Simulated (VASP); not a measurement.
A run of VASP 6.6.1 is set up as follows.

File INCAR:

```
SYSTEM = C
PREC = Accurate
ENCUT = 600
EDIFF = 1E-6
ISMEAR = 0
SIGMA = 0.01
LREAL = .False.
LASPH = .True.
NELM = 120
ALGO = Normal
ISIF = 2
LWAVE = .False.
LCHARG = .False.
NBANDS = 11
GGA_COMPAT = .False.
```

The input KPOINTS:

```
regular mesh
0
Gamma
  10 10 10
  0 0 0
```

The input POSCAR:

```
C
1.0
    0.0000000000      1.7480899694      1.7705200701
    1.7480899694      0.0000000000      1.7705200701
    1.7480899694      1.7480899694      0.0000000000
C
2
Direct
    0.0000000000      0.0000000000      0.0000000000
    0.2500000000      0.2500000000      0.2500000000
```

Potentials or basis: VASP PAW LDA potentials, release 64 (C).

Command:

```bash
$ cat potpaw_LDA.64/C/POTCAR > POTCAR
$ mpirun -np 1 vasp_std > vasp.out
```

Task: Predict the pressure.

Result: 9.4 GPa.

Task: Estimate the band gap on the k mesh.

Result: 4.07 eV (least direct gap 5.56 eV).

Stress tensor (GPa, compression positive):
```
13.58  0.00  0.00
 0.00 13.58  0.00
 0.00  0.00  1.02
```

Caveat: the stress differs along the axes, from 1 to 14 GPa. A k mesh can miss the band edges.

The LDA single point behind this (2 atoms in its input) took 8.9 s of wall time on one MPI rank of Intel Xeon 8481C. The host was shared, so the time is rough.
